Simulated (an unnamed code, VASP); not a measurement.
**HfO2 in VASP and in the unnamed code**

File INCAR:

```
  PREC = Accurate
  ENCUT = 600
  EDIFF = 1E-6
  ISMEAR = -1
  SIGMA = 0.05
  LREAL = False
  LASPH = True
  NELM = 150
  ALGO = Normal
  ISIF = 3
  LWAVE = False
  LCHARG = False
  LMAXMIX = 4
  LDAU = True
  LDAUTYPE = 2
  LDAUL = 2 -1
  LDAUU = 5 0
  LDAUJ = 0 0
  LDAUPRINT = 1
  GGA = PS
  IBRION = 2
  NSW = 60
  EDIFFG = -0.01
```

The input KPOINTS:

```
regular mesh
0
Gamma
  4 5 4
```

POSCAR

```
HfO2
1.0
    5.2194633600      0.0000000000      0.0000000000
    0.0000000000      5.0047636900      0.0000000000
    0.0000000000      0.0000000000      5.0326850500
Hf O
4 8
Direct
    0.9669940000      0.7325208200      0.7414403500
    0.5330060000      0.7325208200      0.2414403500
    0.4669940000      0.2674791800      0.7414403500
    0.0330060000      0.2674791800      0.2414403500
    0.6321274500      0.9286454000      0.8792672600
    0.8678725500      0.9286454000      0.3792672600
    0.2339485200      0.5398830500      0.4922923900
    0.2660514800      0.5398830500      0.9922923900
    0.7660514800      0.4601169500      0.9922923900
    0.7339485200      0.4601169500      0.4922923900
    0.1321274500      0.0713546000      0.8792672600
    0.3678725500      0.0713546000      0.3792672600
```

input.yaml

```yaml
crystal:
  lattice:
    - [5.21946336, 0.0, 0.0]
    - [0.0, 5.00476369, 0.0]
    - [0.0, 0.0, 5.03268505]
  atoms:
    - { symbol: Hf, position: [0.966994, 0.73252082, 0.74144035] }
    - { symbol: Hf, position: [0.533006, 0.73252082, 0.24144035] }
    - { symbol: Hf, position: [0.466994, 0.26747918, 0.74144035] }
    - { symbol: Hf, position: [0.033006, 0.26747918, 0.24144035] }
    - { symbol: O, position: [0.63212745, 0.9286454, 0.87926726] }
    - { symbol: O, position: [0.86787255, 0.9286454, 0.37926726] }
    - { symbol: O, position: [0.23394852, 0.53988305, 0.49229239] }
    - { symbol: O, position: [0.26605148, 0.53988305, 0.99229239] }
    - { symbol: O, position: [0.76605148, 0.46011695, 0.99229239] }
    - { symbol: O, position: [0.73394852, 0.46011695, 0.49229239] }
    - { symbol: O, position: [0.13212745, 0.0713546, 0.87926726] }
    - { symbol: O, position: [0.36787255, 0.0713546, 0.37926726] }
hamiltonian:
  xc: pbesol
  pseudopotentials: { kind: paw }
  hubbard: { sites: [{ species: Hf, l: d, u_eff: 5.0 }] }
kpoints:
  mp_grid: { grid: [4, 5, 4] }
scf:
  occupations: { method: fermi_dirac, width: 0.05 }
output:
  forces: true
  stress: true
  eigenvalues: true
relax:
  f_tol: 0.01
  max_steps: 40
  cell: { stress_tol: 0.05 }
```

Alike in both runs: task relaxation of cell and atoms; functional PBEsol; k mesh 4 × 5 × 4; occupations fermi-dirac, width 0.05 eV; no spin polarisation; Hubbard terms Hf d U = 5.0 eV.

|  | VASP | unnamed code |
| --- | --- | --- |
| version | VASP 6.6.1 | unnamed code |
| potentials or method | VASP PAW PBE potentials, release 64 (Hf_pv, O) | unnamed-code PAW |
| plane-wave cutoff (eV) | 600 | 420 |
| valence electrons in the cell | 88 | 152 |

|  | VASP | unnamed code | unnamed code less VASP |
| --- | --- | --- | --- |
| gap on the k mesh at the Fermi level, each at its own relaxed structure (eV) | 4.95 | 5.22 | +0.271 |
| relaxed volume (Å³/atom) | 11.54 | 11.38 | -0.154 |
| relaxed length of the cell vector where the two differ most in proportion (Å) | 5.128 | 5.102 | -0.0257 |

VASP's potentials were made for PBE, not for PBEsol. The programs project onto different local orbitals, so the same U acts differently, and such runs can settle in different states. VASP's potentials hold 88 valence electrons a cell and the unnamed code's 152, so a difference there can come from the potentials and not from the codes.

Spin-orbit coupling is off throughout. Noted on the unnamed code's run: odd divisions of the mesh miss points on the zone boundary, where band edges often lie, so the gap on the mesh can be too wide; the plane-wave basis is chosen anew once the cell has moved, so the energies of steps on either side of that aren't comparable.

Cost of the runs:

- unnamed code: 106 s of wall time on 4 threads of an Arm Neoverse V2, started by `dft run input.yaml --threads 4 --pin off --max-ram 11264MiB --backend cpu --events-out ev --progress --plain --runs-dir out`.

Each time is that of a single run on a shared host, so it is rough. The unnamed code's time covers its whole relaxation, of 9 steps. The unnamed code was a development build.
